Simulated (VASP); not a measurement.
# CsPbCl3 (Pm-3m) in VASP: a series of runs

Runs on CsPbCl3. Level: PBE. Tasks: relaxation of cell and atoms.

Everything below comes from runs of VASP 6.6.1. Logs are shortened: lines on timing, memory, paths and dates and some standing lists are left out, and cuts for length are marked.

## 1. The cell of the first run

It takes space group Pm-3m (No. 221, cubic). The conventional cell has a = 5.605 Å, b = 5.605 Å, c = 5.605 Å, α = 90.00°, β = 90.00°, γ = 90.00°. Cs (site symmetry m-3m) has 12 Cl at 3.96 Å and 8 Pb at 4.85 Å within 5.2 Å. Within 3.7 Å of Pb (site symmetry m-3m) lie 6 Cl at 2.80 Å. Within 3.7 Å of Cl (site symmetry 4/mmm) lie 2 Pb at 2.80 Å.

## 2. Relaxation of cell and atoms, PBE, target pressure -2 GPa, at which the enthalpy is minimised

INCAR

```
  PREC = Accurate
  ENCUT = 600
  EDIFF = 1E-6
  ISMEAR = 0
  SIGMA = 0.01
  LREAL = False
  LASPH = True
  NELM = 60
  ALGO = Normal
  ISIF = 3
  LWAVE = False
  LCHARG = False
  GGA = PE
  IBRION = 2
  NSW = 80
  EDIFFG = -0.01
  PSTRESS = -20.0
```

KPOINTS

```
Automatic mesh
0
Gamma
  4 4 4
```

POSCAR

```
CsPbCl3
1.0
    5.6050000000      0.0000000000      0.0000000000
    0.0000000000      5.6050000000      0.0000000000
    0.0000000000      0.0000000000      5.6050000000
Cs Pb Cl
1 1 3
Direct
    0.0000000000      0.0000000000      0.0000000000
    0.5000000000      0.5000000000      0.5000000000
    0.5000000000      0.5000000000      0.0000000000
    0.0000000000      0.5000000000      0.5000000000
    0.5000000000      0.0000000000      0.5000000000
```

Potentials or basis: VASP PAW PBE potentials, release 64 (Cs_sv, Pb_d, Cl).

Run with:

```console
$ cat potpaw_PBE.64/Cs_sv/POTCAR potpaw_PBE.64/Pb_d/POTCAR potpaw_PBE.64/Cl/POTCAR > POTCAR
$ mpirun -np 1 vasp_std > vasp.out
```

OUTCAR:

```text
PREC = Accurate
   ENCUT = 600
   EDIFF = 1E-6
   ISMEAR = 0
   LREAL = False
   LASPH = True
   NELM = 60
   ISIF = 3
   GGA = PE
   IBRION = 2
   NSW = 80
   EDIFFG = -0.01
   PSTRESS = -20.0

 ion  position               nearest neighbor table
   1  0.000  0.000  0.000-
   2  0.500  0.500  0.500-   3 2.80   4 2.80   5 2.80   3 2.80   5 2.80   4 2.80
   3  0.500  0.500  0.000-   2 2.80   2 2.80
   4  0.000  0.500  0.500-   2 2.80   2 2.80
   5  0.500  0.000  0.500-   2 2.80   2 2.80

  LATTYP: Found a simple cubic cell.
 ALAT       =     5.6050000000

  Lattice vectors:

 A1 = (   5.6050000000,   0.0000000000,   0.0000000000)
 A2 = (   0.0000000000,   5.6050000000,   0.0000000000)
 A3 = (   0.0000000000,   0.0000000000,   5.6050000000)

Analysis of symmetry for initial positions (statically):
=====================================================================
 Subroutine PRICEL returns:
 Original cell was already a primitive cell.

 Routine SETGRP: Setting up the symmetry group for a
 simple cubic supercell.

 Subroutine GETGRP returns: Found 48 space group operations
 (whereof 48 operations were pure point group operations)
 out of a pool of 48 trial point group operations.

The static configuration has the point symmetry O_h .

Analysis of symmetry for dynamics (positions and initial velocities):
=====================================================================
 Subroutine PRICEL returns:
 Original cell was already a primitive cell.

 Routine SETGRP: Setting up the symmetry group for a
 simple cubic supercell.

 Subroutine GETGRP returns: Found 48 space group operations
 (whereof 48 operations were pure point group operations)
 out of a pool of 48 trial point group operations.

The dynamic configuration has the point symmetry O_h .

 Subroutine INISYM returns: Found 48 space group operations
 (whereof 48 operations are pure point group operations),
 and found     1 'primitive' translations

----------------------------------------------------------------------------------------

                                     Primitive cell

  volume of cell :     176.0868

  direct lattice vectors                    reciprocal lattice vectors
     5.605000000  0.000000000  0.000000000     0.178412132  0.000000000  0.000000000
     0.000000000  5.605000000  0.000000000     0.000000000  0.178412132  0.000000000
     0.000000000  0.000000000  5.605000000     0.000000000  0.000000000  0.178412132

  length of vectors
     5.605000000  5.605000000  5.605000000     0.178412132  0.178412132  0.178412132

[... 74 lines left out ...]
   NSW    =     80    number of steps for IOM
   IBRION =      2    ionic relax: 0-MD 1-quasi-New 2-CG
   NFREE  =      1    steps in history (QN), initial steepest desc. (CG)
   ISIF   =      3    stress and relaxation
   ISYM   =      2    0-nonsym 1-usesym 2-fastsym
   POTIM  = 0.5000    time-step for ionic-motion
   TEBEG  =    0.0;   TEEND  =   0.0 temperature during run
   PSTRESS=  -20.0 pullay stress
   NELECT =      44.0000    total number of electrons
   NUPDOWN=      -1.0000    fix difference up-down
   EMIN   =  10.00;   EMAX   =-10.00  energy-range for DOS
   EFERMI =   0.00;   METHOD = LEGACY
   ISMEAR =     0;   SIGMA  =   0.01  broadening in eV -4-tet -1-fermi 0-gaus
   EFERMI_NEDOS =   21; number of points for ismear=-14 and -15
   IALGO  =     38    algorithm
   IMIX   =      4    mixing-type and parameters
     AMIX     =   0.40;   BMIX     =  1.00
     AMIX_MAG =   1.60;   BMIX_MAG =  1.00
  volume/ion in A,a.u.               =      35.22       237.66
  Fermi-wavevector in a.u.,A,eV,Ry     =   1.031138  1.948568 14.466333  1.063245
  Thomas-Fermi vector in A             =   2.165271
   LORBIT       =      0    0 simple, 1 ext, 2 COOP (PROOUT), +10 PAW based schemes
   GGA     = PE    functional components
   LHFCALC =     F    Hartree Fock is set to
   AEXX    =    0.0000 exact exchange contribution
   IVDW    =     0    specifies the selected vdW correction
   LEPSILON=     F    determine dielectric tensor
   LRPA    =     F    only Hartree local field effects (RPA)
 conjugate gradient relaxation of ions
 non-spin polarized calculation
 Gauss-broadening in eV      SIGMA  =   0.01
  energy-cutoff  :      600.00
  volume of cell :      176.09
 maximum number of plane-waves:      5910
 NGX is ok and might be reduce to    48

--------------------------------------- Ionic step        1  -------------------------------------------

 number of electron      43.9999992 magnetization

 Free energy of the ion-electron system (eV)
  ---------------------------------------------------
  ext. energy  EPLUGINS =         0.00000000
  ---------------------------------------------------
  free energy    TOTEN  =       -17.47917908 eV

  energy without entropy =      -17.47917908  energy(sigma->0) =      -17.47917908

------------------------ aborting loop because EDIFF is reached ----------------------------------------

  FORCE on cell =-STRESS in cart. coord.  units (eV):
  Direction    XX          YY          ZZ          XY          YZ          ZX
  --------------------------------------------------------------------------------------
  -------------------------------------------------------------------------------------
  Total        2.0314322      2.0314322      2.0314322      0.0000000     -0.0000000      0.0000000
  in kB       18.4835784     18.4835784     18.4835784      0.0000000     -0.0000000      0.0000000
  external PRESSURE =      38.4835784 kB  Pullay stress =     -20.0000000 kB
[... 28 lines left out ...]
--------------------------------------- Ionic step        2  -------------------------------------------

 number of electron      44.0000001 magnetization

 E-fermi :   0.5024     XC(G=0):  -7.3190

 val. band max:        0.3873220488   @ k =   0.5000   0.5000   0.5000
 cond. band min:       2.7652838484   @ k =   0.5000   0.5000   0.5000
 fundamental gap:      2.3779617997
 Fermi energy:         0.5024198309

 k-point     1 :       0.0000    0.0000    0.0000
  band No.  band energies     occupation
      1     -20.4340      2.00000
      2     -15.9599      2.00000
      3     -15.9599      2.00000
      4     -15.8494      2.00000
      5     -15.8494      2.00000
      6     -15.8494      2.00000
[... 401 lines left out ...]
--------------------------------------- Ionic step        5  -------------------------------------------

 number of electron      43.9999991 magnetization

 Free energy of the ion-electron system (eV)
  ---------------------------------------------------
  ext. energy  EPLUGINS =         0.00000000
  ---------------------------------------------------
  free energy    TOTEN  =       -17.38166670 eV

  energy without entropy =      -17.38166670  energy(sigma->0) =      -17.38166670

 E-fermi :  -0.2514     XC(G=0):  -7.0390

 val. band max:       -0.3189443042   @ k =   0.5000   0.5000   0.5000
 cond. band min:       2.2322321979   @ k =   0.5000   0.5000   0.5000
 fundamental gap:      2.5511765021
 Fermi energy:        -0.2514253375

 k-point     1 :       0.0000    0.0000    0.0000
  band No.  band energies     occupation
      1     -20.9092      2.00000
      2     -16.5140      2.00000
      3     -16.5140      2.00000
      4     -16.4488      2.00000
      5     -16.4488      2.00000
      6     -16.4488      2.00000
[... 315 lines left out ...]
  energy  without entropy=      -17.3816667021  energy(sigma->0) =      -17.38166670

  enthalpy is  TOTEN    =       -20.0402303110 eV   P V=       -2.6585636089

 reached required accuracy - stopping structural energy minimisation
```

OSZICAR:

```text
N       E                     dE             d eps       ncg     rms          rms(c)
DAV:   1     0.454545589803E+03    0.45455E+03   -0.20982E+04   520   0.172E+03
DAV:   2     0.416505275053E+02   -0.41290E+03   -0.40130E+03   636   0.375E+02
DAV:   3    -0.155356645790E+02   -0.57186E+02   -0.56524E+02   652   0.145E+02
[... 51 lines left out ...]
DAV:   4    -0.173816550383E+02    0.50100E-04   -0.42431E-04   732   0.180E-01    0.376E-02
DAV:   5    -0.173816605293E+02   -0.54910E-05   -0.51985E-05   614   0.465E-02    0.156E-02
DAV:   6    -0.173816661605E+02   -0.56312E-05   -0.34909E-06   534   0.180E-02    0.398E-03
DAV:   7    -0.173816672702E+02   -0.11097E-05   -0.48130E-07   298   0.769E-03    0.139E-03
DAV:   8    -0.173816667021E+02    0.56811E-06   -0.20595E-07   266   0.443E-03
   5 F= -.20040230E+02 E0= -.20040230E+02  d E =-.362957E+00
```

CONTCAR:

```text
CsPbCl3
   1.00000000000000
     5.9718544483775817    0.0000000000000000    0.0000000000000000
     0.0000000000000000    5.9718544483775817    0.0000000000000000
     0.0000000000000000   -0.0000000000000000    5.9718544483775817
  Cs              Pb              Cl
     1     1     3
Direct
     0.0000000000000000    0.0000000000000000    0.0000000000000000
     0.5000000000000000    0.5000000000000000    0.5000000000000000
     0.5000000000000000    0.5000000000000000    0.0000000000000000
     0.0000000000000000    0.5000000000000000    0.5000000000000000
     0.5000000000000000    0.0000000000000000    0.5000000000000000

  0.00000000E+00  0.00000000E+00  0.00000000E+00
  0.00000000E+00  0.00000000E+00  0.00000000E+00
  0.00000000E+00  0.00000000E+00  0.00000000E+00
  0.00000000E+00  0.00000000E+00  0.00000000E+00
  0.00000000E+00  0.00000000E+00  0.00000000E+00
```

Wall time 3.5 min (1 thread of Intel Xeon Platinum 8488C (Sapphire Rapids), shared host); peak memory 0.36 GiB.

What came out:

- Free energy: -17.3817 eV
- Relaxed volume: 42.59 Å³/atom
- Relaxed cell: a = 5.972 Å, b = 5.972 Å, c = 5.972 Å, α = 90.00°, β = 90.00°, γ = 90.00°
- Space group after relaxing (to 0.1 Å): Pm-3m (No. 221)
- Energy change on relaxing (the run minimises the enthalpy): +19.5 meV/atom
- Ionic steps: 5
- Pressure after relaxing: -2.0 GPa
- Band gap on the k mesh: 2.55 eV

The path:
```tsv
step	energy change (eV)	largest force (eV/Å)	pressure (GPa)	volume (Å³)
1	0.0000	0.0000	1.85	176.09
2	-0.0396	0.0000	-0.97	198.54
3	0.2562	0.0000	-2.53	224.13
4	0.1166	0.0000	-2.08	214.48
5	0.0975	0.0000	-2.00	212.97
```

Final structure:
```cif
data_structure
_symmetry_space_group_name_H-M 'P 1'
_symmetry_Int_Tables_number 1
_cell_length_a 5.9719
_cell_length_b 5.9719
_cell_length_c 5.9719
_cell_angle_alpha 90.000
_cell_angle_beta 90.000
_cell_angle_gamma 90.000
_cell_volume 212.97
loop_
_atom_site_label
_atom_site_type_symbol
_atom_site_fract_x
_atom_site_fract_y
_atom_site_fract_z
_atom_site_occupancy
Cs1 Cs 0.00000 0.00000 0.00000 1
Pb1 Pb 0.50000 0.50000 0.50000 1
Cl1 Cl 0.50000 0.50000 0.00000 1
Cl2 Cl 0.00000 0.50000 0.50000 1
Cl3 Cl 0.50000 0.00000 0.50000 1
```

Levels at points of the mesh, in eV from the valence-band top:
| k point | band 18 | band 19 | band 20 | band 21 | band 22 | band 23 | band 24 | band 25 | band 26 |
| --- | --- | --- | --- | --- | --- | --- | --- | --- | --- |
| (0.00, 0.00, 0.00) | -1.34 | -1.34 | -1.30 | -1.30 | -1.30 | 4.13 | 5.40 | 5.40 | 5.74 |
| (0.50, 0.00, 0.00) | -1.43 | -1.41 | -1.35 | -1.35 | -1.03 | 3.25 | 5.33 | 5.33 | 5.38 |
| (0.50, 0.50, 0.00) | -1.53 | -1.47 | -1.47 | -1.05 | -0.50 | 2.94 | 2.94 | 5.05 | 6.16 |
| (0.50, 0.50, 0.50) | -1.61 | -1.04 | -1.04 | -1.04 | 0.00 | 2.55 | 2.55 | 2.55 | 5.85 |

Caveat: the cell is relaxed towards a set pressure, so the run minimises the enthalpy, not the energy; the volume moved by over 15 % at a fixed basis, so the end points are rough; spin-orbit coupling is left out, which moves the levels of the heavy elements.

(Part 1 of 3 ends here.)
